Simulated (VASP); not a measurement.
Here is a VASP 6.6.1 calculation.

File POSCAR:

```
TaN
1.0
    2.8726309067      0.0000000000      0.0000000000
   -1.4363154533      2.4877713409      0.0000000000
    0.0000000000      0.0000000000      2.8327900864
Ta N
1 1
Direct
    0.3333333333      0.6666666667      0.5000000000
    0.0000000000      0.0000000000      0.0000000000
```

File INCAR.step1:

```
PREC = Accurate
ENCUT = 520
ISMEAR = 0
SIGMA = 0.1
LREAL = F
LASPH = T
NELM = 60
NBANDS = 15
GGA = PE
ALGO = Normal
EDIFF = 1E-4
LWAVE = T
LCHARG = F
```

File INCAR.step2:

```
PREC = Accurate
ENCUT = 520
EDIFF = 1E-6
ISMEAR = 0
SIGMA = 0.1
LREAL = F
LASPH = T
NELM = 60
ALGO = Normal
ISIF = 2
LWAVE = F
LCHARG = T
METAGGA = R2SCAN
LMIXTAU = T
LELF = T
LVHAR = T
NBANDS = 15
ISTART = 1
```

The input KPOINTS:

```
regular mesh
0
Gamma
  18 18 14
```

Potentials or basis: VASP PAW PBE potentials, release 64 (Ta_pv, N).

Run with:

```sh
$ cat potpaw_PBE.64/Ta_pv/POTCAR potpaw_PBE.64/N/POTCAR > POTCAR
$ cp INCAR.step1 INCAR
$ mpirun -np 1 vasp_std > vasp.out
$ cp INCAR.step2 INCAR
$ mpirun -np 1 vasp_std > vasp.out
```

(1) What does it give for the band gap on the k mesh?

(2) Estimate the pressure.

Answers

(1) zero (bands 8 and 9 overlap by 0.28 eV).

(2) 27.4 GPa.

Caveat: the cell stands under pressure; the PAW data sets were made with another functional, which shifts forces and pressure a little; spin-orbit coupling is left out, which moves the levels of the heavy elements.

Cost: the r2SCAN single point behind this (2 atoms in its input) took 4 min of wall time on one MPI rank of Intel Xeon Platinum 8375C (Ice Lake). The host was shared with other jobs, which can slow a run.
